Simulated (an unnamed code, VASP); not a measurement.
One calculation of TaN, two programs

File INCAR:

```
SYSTEM = TaN
ALGO = Normal
EDIFF = 1E-8
ENCUT = 520
GGA = CA
ISIF = 2
ISMEAR = -1
LASPH = .True.
LCHARG = .False.
LEFG = .True.
LREAL = .False.
LWAVE = .False.
NBANDS = 15
NELM = 100
PREC = Accurate
SIGMA = 0.02
```

The input KPOINTS:

```
k-points
0
Gamma
  12 12 10
  0 0 0
```

File POSCAR:

```
TaN
1.0
    2.9379988584      0.0293799886      0.0293799886
   -1.4435556127      2.5296916534      0.0107538222
    0.0288300000      0.0288300000      2.8830000000
Ta N
1 1
Direct
    0.3333333333      0.6666666667      0.5000000000
    0.0000000000      0.0000000000      0.0000000000
```

Input for the unnamed code:

```yaml
crystal:
  lattice:
    - [2.9379988584, 0.0293799886, 0.0293799886]
    - [-1.4435556127, 2.5296916534, 0.0107538222]
    - [0.02883, 0.02883, 2.883]
  atoms:
    - { symbol: Ta, position: [0.3333333333, 0.6666666667, 0.5] }
    - { symbol: "N", position: [0.0, 0.0, 0.0] }
kpoints:
  mp_grid: { grid: [12, 12, 10] }
scf:
  occupations: { method: fermi_dirac, width: 0.02 }
hamiltonian:
  xc: lda
  pseudopotentials: { kind: paw }
output:
  forces: true
  stress: true
  eigenvalues: true
  efg: { contact_densities: true }
  write_density: true
  write_potential: true
  elf: true
  volumetric_format: npy
```

Change from the starting cell: equal xy, yz and zx shear strains of +2 %, PAW files.

Alike in both runs: task electric field gradients; functional LDA; k mesh 12 × 12 × 10; occupations fermi-dirac, width 0.02 eV; no spin polarisation.

```csv
,VASP,unnamed code
version,VASP 6.6.1,unnamed code
potentials or method,"VASP PAW LDA potentials, release 64 (Ta_pv, N)","PAW with the unnamed code's default frozen-core files, scalar-relativistic"
plane-wave cutoff (eV),520,420
valence electrons in the cell,16,18
```

|  | VASP | unnamed code | unnamed code less VASP |
| --- | --- | --- | --- |
| pressure (GPa) | -9.4 | -11.2 | -1.77 |
| traceless stress, the component that is largest in VASP (GPa) | -4.66 | -4.60 | +0.059 |
| rms of the force components (eV/Å) | 0.012 | 0.012 | -0.0007 |
| size of Vzz on the site where it differs most (V/Å²) | 81.9 | 100.9 | +19.04 |

LDA's correlation is that of Perdew and Zunger in VASP and of Perdew and Wang (1992) in the unnamed code. Atom by atom the forces differ by 0.003 eV/Å (rms over components). VASP's potentials hold 16 valence electrons a cell and the unnamed code's 18, so a difference there can come from the potentials and not from the codes.

Spin-orbit coupling is off throughout.

How long it took:

- unnamed code: 21 s of wall time on 1 thread of an Arm Neoverse V2, started by `dft run input.yaml --threads 1 --pin off --max-ram 3072MiB --backend cpu --events-out ev --progress --plain --runs-dir out`.

Each time is that of a single run on a host shared with other jobs, which can slow it. A time includes anything else that the run computed. The unnamed code was a development build.
